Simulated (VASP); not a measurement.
CsCl, 2 atoms in the cell. The structure is cubic, space group Fm-3m (No. 225). The conventional cell has a = 6.425 Å, b = 6.425 Å, c = 6.425 Å, α = 90.00°, β = 90.00°, γ = 90.00°. Cs (site symmetry m-3m) has 6 Cl at 3.21 Å within 4.2 Å. Cl (site symmetry m-3m) has 6 Cs at 3.21 Å within 4.2 Å. 

| Item | Value |
| --- | --- |
| Program | VASP 6.6.1 |
| Task | single point |
| Functional | r2SCAN |
| Potentials or basis | VASP PAW PBE potentials, release 64 (Cs_sv, Cl) |
| Cutoff | 550 eV |
| k mesh | 7 × 7 × 7 |
| Occupations | methfessel-paxton, width 0.0144 eV |
| Spin | no spin polarisation |
| Dipole correction | no |
| Further INCAR settings | ALGO = Normal; EDIFF = 1e-06; NBANDS = 15 |

Potentials or basis: VASP PAW PBE potentials, release 64 (Cs_sv, Cl).

The run is started by

```console
$ cat potpaw_PBE.64/Cs_sv/POTCAR potpaw_PBE.64/Cl/POTCAR > POTCAR
$ cp INCAR.step1 INCAR
$ mpirun -np 1 vasp_std > vasp.out
$ cp INCAR.step2 INCAR
$ mpirun -np 1 vasp_std > vasp.out
```

Hardware: 1 thread of AMD EPYC 7R13 Processor (Zen 3) (shared host).

**Question.** Estimate the wall time of this run.

**Answer.** Run time: 82 s on 1 thread of AMD EPYC 7R13 Processor (Zen 3), on a shared host, peak memory 0.19 GiB. Counts: k points 20.
